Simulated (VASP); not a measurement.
Here is a VASP 6.6.1 calculation.

INCAR

```
PREC = Accurate ; ENCUT = 600
EDIFF = 1E-6 ; ISMEAR = 0
SIGMA = 0.05 ; LREAL = False
LASPH = True ; NELM = 200
ALGO = Normal ; ISIF = 2
LWAVE = False ; LCHARG = False
ISPIN = 2 ; MAGMOM = 4.5 0
LORBIT = 11 ; LMAXMIX = 4
LDAU = True ; LDAUTYPE = 2
LDAUL = 2 -1 ; LDAUU = 3.9 0
LDAUJ = 0 0 ; LDAUPRINT = 1
GGA = PE ; NBANDS = 20
GGA_COMPAT = False
```

Contents of KPOINTS:

```
regular mesh
0
Gamma
  4 4 4
```

The input POSCAR:

```
MnO
1.0
    0.0000000000      2.2215000000      2.2215000000
    2.2215000000      0.0000000000      2.2215000000
    2.2215000000      2.2215000000      0.0000000000
Mn O
1 1
Direct
    0.0000000000      0.0000000000      0.0000000000
    0.5000000000      0.5000000000      0.5000000000
```

Potentials or basis: VASP PAW PBE potentials, release 64 (Mn_pv, O).

Command:

```bash
$ cat potpaw_PBE.64/Mn_pv/POTCAR potpaw_PBE.64/O/POTCAR > POTCAR
$ mpirun -np 1 vasp_std > vasp.out
```

**Question.** Estimate the site moments.

**Answer.** Mn +4.62; O +0.16 μB.

**Question.** Estimate the net moment.

**Answer.** 5.00 μB per cell.

**Question.** Predict the band gap on the k mesh.

**Answer.** 0.21 eV (least direct gap 2.70 eV).

Eigenvalues of the final occupation matrices:
```
    site  spin  trace               eigenvalues
site 1 d     1   4.78  0.94 0.94 0.94 0.98 0.98
site 1 d     2   0.21  0.02 0.02 0.02 0.07 0.07
```

Caveat: the k points lie up to 0.61 Å⁻¹ apart; a cell with one magnetic atom can't hold antiferromagnetic order, which such compounds often take. A k mesh can miss the band edges.

The PBE+U single point behind this (2 atoms in its input) needed 14 s of wall time on one MPI rank of Intel Xeon 8481C. The host was shared with other jobs.
